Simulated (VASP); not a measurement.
A run of VASP 6.6.1 is set up as follows.

POSCAR

```
Ir
1.0
    0.0000000000      1.9197000000      1.9197000000
    1.9197000000      0.0000000000      1.9197000000
    1.9197000000      1.9197000000      0.0000000000
Ir
1
Direct
    0.0000000000      0.0000000000      0.0000000000
```

The input INCAR.step1:

```
ALGO = Normal
EDIFF = 1E-5
ENCUT = 550
GGA = PE
GGA_COMPAT = F
ISMEAR = 0
LASPH = T
LCHARG = F
LREAL = F
LWAVE = T
NBANDS = 10
NELM = 120
PREC = Accurate
SIGMA = 0.15
```

The input INCAR.step2:

```
ALGO = Normal
EDIFF = 1E-6
ENCUT = 550
GGA_COMPAT = F
ISIF = 2
ISMEAR = 0
ISTART = 1
LASPH = T
LCHARG = F
LMIXTAU = T
LREAL = F
LWAVE = F
METAGGA = R2SCAN
NBANDS = 10
NELM = 120
PREC = Accurate
SIGMA = 0.15
```

Contents of KPOINTS:

```
k-points
0
Gamma
  22 22 22
```

Potentials or basis: VASP PAW PBE potentials, release 64 (Ir).

Launch:

```sh
$ cat potpaw_PBE.64/Ir/POTCAR > POTCAR
$ cp INCAR.step1 INCAR
$ mpirun -np 1 vasp_std > vasp.out
$ cp INCAR.step2 INCAR
$ mpirun -np 1 vasp_std > vasp.out
```

(1) Estimate the band gap on the k mesh.

(2) What does it give for the pressure?

Results:

(1) zero (an odd number of electrons rules out a gap without spin polarisation).

(2) 4.2 GPa.

Caveat: the cell stands under pressure; the PAW data sets were made with another functional, which shifts forces and pressure a little; spin-orbit coupling is left out, which moves the levels of the heavy elements.

Cost: the r2SCAN single point behind this took 2.1 min on one MPI rank of Intel Xeon (Emerald Rapids). The host was shared with other jobs, which can slow a run.
